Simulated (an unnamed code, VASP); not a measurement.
One calculation of Sr, two programs

```
Sr
1.0
     0.00000    3.02193    3.02193
     3.02193    0.00000    3.02193
     3.02193    3.02193    0.00000
Sr
1
Cartesian
  0.0000 0.0000 0.0000
```

Alike in both runs: task single point; functional PBE0; k mesh 4 × 4 × 4; occupations fermi-dirac, width 0.05 eV; no spin polarisation.

```csv
,VASP,unnamed code
version,VASP 6.6.1,unnamed code
potentials or method,"VASP PAW PBE potentials, release 64 (Sr_sv)",unnamed-code PAW
plane-wave cutoff (eV),520,420
valence electrons in the cell,10,10
```

|  | VASP | unnamed code | unnamed code less VASP |
| --- | --- | --- | --- |
| gap on the k mesh at the Fermi level (eV) | none | none | - |
| pressure (GPa) | 0.6 | 0.7 | +0.06 |

A gap of «none» marks a metal or a gap that the smearing closes.

The k mesh is coarse, so the values compare programs but aren't converged.

Cost of the runs:

|  | VASP | unnamed code |
| --- | --- | --- |
| wall time | not given | 16 s |
| run on | 1 core | 2 threads |
| processor | Intel Xeon Platinum 8488C (Sapphire Rapids) | AMD EPYC 7R13 (Zen 3) |
| GPUs | none | 1 NVIDIA H100 GPU |
| launch command | `mpirun -np 1 vasp_std > vasp.out` | not recorded |

Each time is that of a single run on a host shared with other jobs, which can slow it. A run may also have computed things that aren't shown. The unnamed code was a development build. These times show the scale of the cost.
